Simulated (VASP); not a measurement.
# GeSe: single point with PBE+D3(BJ)

The system is GeSe.

```
Ge Se
1.0
    11.00311    0.00000    0.00000
     0.00000    3.88282    0.00000
     0.00000    0.00000    4.41660
Ge Se
4 4
Direct
  0.12450 0.75000 0.88823
  0.62450 0.75000 0.61177
  0.37550 0.25000 0.38823
  0.87550 0.25000 0.11177
  0.85470 0.75000 0.50071
  0.35470 0.75000 0.99929
  0.64530 0.25000 0.00071
  0.14530 0.25000 0.49929
```

```yaml
Program: VASP 6.6.1
Task: single point
Functional: PBE
Dispersion: D3(BJ)
Potentials_or_basis: VASP PAW PBE potentials, release 64 (Ge_d, Se)
Cutoff: 500 eV
k_mesh: 2 × 6 × 6
Occupations: fermi-dirac, width 0.02 eV
Spin: no spin polarisation
```

- Pressure: 0.0 GPa
- Largest force: 0.020 eV/Å
- Band gap on the k mesh: 0.71 eV (least direct gap 0.91 eV)
- Dispersion energy per atom: -0.358 eV

Forces in eV/Å, atoms in the order of the input:
```
Ge  -0.016  0.000  0.013
Ge  -0.016  0.000 -0.013
Ge   0.016  0.000  0.013
Ge   0.016  0.000 -0.013
Se   0.011  0.000  0.009
Se   0.011  0.000 -0.009
Se  -0.011  0.000  0.009
Se  -0.011  0.000 -0.009
```

Levels at points of the mesh, in eV from the valence-band top:
| k point | band 38 | band 39 | band 40 | band 41 | band 42 | band 43 |
| --- | --- | --- | --- | --- | --- | --- |
| (0.00, 0.00, 0.00) | -1.11 | -0.82 | -0.20 | 0.71 | 2.66 | 2.67 |
| (0.50, 0.00, 0.00) | -1.71 | -0.45 | -0.45 | 2.35 | 2.35 | 2.40 |
| (0.00, 0.50, 0.00) | -1.36 | -1.18 | -1.18 | 1.12 | 1.12 | 1.22 |
| (0.50, 0.50, 0.00) | -1.48 | -1.48 | -1.48 | 1.49 | 1.49 | 1.49 |
| (0.00, 0.00, 0.50) | -0.95 | -0.40 | -0.40 | 1.24 | 1.24 | 1.92 |
| (0.50, 0.00, 0.50) | -0.58 | -0.53 | -0.53 | 1.28 | 1.28 | 1.90 |
| (0.00, 0.50, 0.50) | -2.15 | -1.51 | -1.51 | 2.85 | 2.85 | 3.25 |
| (0.50, 0.50, 0.50) | -1.49 | -1.49 | -1.49 | 2.58 | 2.58 | 2.58 |

Run time: 2.7 min on 1 thread of Oxide Virtual Turin-like Processor, on a shared host, peak memory 0.35 GiB.

A k mesh can miss the band edges.
